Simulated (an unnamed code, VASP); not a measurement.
**MnHg in VASP and in the unnamed code**

```
Mn Hg
1.0
     3.31500    0.00000    3.31500
     0.00000    3.31500    3.31500
     0.00000    0.00000    6.63000
Mn Hg
2 2
Direct
  0.50000 0.50000 0.75000
  0.50000 0.50000 0.25000
  0.00000 0.00000 0.00000
  0.00000 0.00000 0.50000
```

Alike in both runs: task single point; functional PBEsol; k mesh 12 × 12 × 6; occupations gaussian, width 0.1 eV; collinear spin.

```csv
,VASP,unnamed code
version,VASP 6.6.1,unnamed code
potentials or method,"VASP PAW PBE potentials, release 64 (Mn_pv, Hg)","scalar-relativistic, plane waves, PAW"
plane-wave cutoff (eV),520,420
valence electrons in the cell,50,70
```

|  | VASP | unnamed code | unnamed code less VASP |
| --- | --- | --- | --- |
| gap on the k mesh at the Fermi level (eV) | none | none | - |
| pressure (GPa) | -5.8 | -6.4 | -0.56 |
| net moment per atom (μB) | 0.00 | 0.00 | 0.000 |
| size of the moment on the site where the two differ most (μB) | 3.82 | 3.88 | +0.069 |

VASP's potentials were made for PBE, not for PBEsol. Site moments also hang on the region over which each program counts them. A gap of «none» marks a metal or a gap that the smearing closes. The functional is the same, so the differences come from potentials, cutoffs and numerics. VASP's potentials hold 50 valence electrons a cell and the unnamed code's 70, so a difference there can come from the potentials and not from the codes.

Neither program's run includes spin-orbit coupling.

Run times:

|  | VASP | unnamed code |
| --- | --- | --- |
| wall time | not given | 13 s |
| run on | 1 core | 1 thread |
| processor | Intel Xeon 8259CL | Intel Xeon 6975P-C (Granite Rapids) |
| launch command | `mpirun -np 1 vasp_std > vasp.out` | `dft run input.yaml --threads 1 --pin off --max-ram 2560MiB --backend cpu --events-out ev --progress --plain --runs-dir out` |

Each time is that of a single run on a host shared with other jobs, which can slow it. A time includes anything else that the run computed. The unnamed code was a development build.
